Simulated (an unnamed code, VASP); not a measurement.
# Two plane-wave programs on BP

```
CELL_PARAMETERS angstrom
3.21373 0.00000 0.00000
-1.60686 2.78317 0.00000
0.00000 0.00000 23.80000
ATOMIC_POSITIONS crystal
B 0.33333 0.66667 0.29412
P 0.66667 0.33333 0.29412
```

Alike in both runs: functional PBE; k mesh 12 × 12 × 1; occupations gaussian, width 0.03 eV; no spin polarisation.

The unnamed code relaxed the structure, and its values are those at the end. VASP's run is a single point on that final structure, the one shown.

```csv
,VASP,unnamed code
version,VASP 6.6.1,unnamed code
potentials or method,"VASP PAW PBE potentials, release 64 (B, P)","scalar-relativistic, plane waves, PAW"
plane-wave cutoff (eV),420,420
valence electrons in the cell,8,8
```

```csv
,VASP,unnamed code,unnamed code less VASP
gap on the k mesh at the Fermi level (eV),0.91,0.90,-0.013
least direct gap on the mesh (eV),0.91,0.90,-0.013
```

The unnamed code's warnings: slab cell height set, structure snapped to symmetry.

Cost of the runs:

|  | unnamed code | VASP |
| --- | --- | --- |
| wall time | 6.8 s | not given |
| run on | 2 threads | 1 core |
| processor | AMD EPYC 7R13 (Zen 3) | Intel Xeon 8259CL |
| launch command | `dft run input.yaml --threads 2 --pin off --max-ram 20480MiB --backend cpu --events-out ev --progress --plain --runs-dir out` | `mpirun -np 1 vasp_std > vasp.out` |

Each run was timed once on a host shared with other jobs, which can slow it. The unnamed code's time covers its whole relaxation, of 4 steps. The unnamed code was a development build. These times show the scale of the cost.
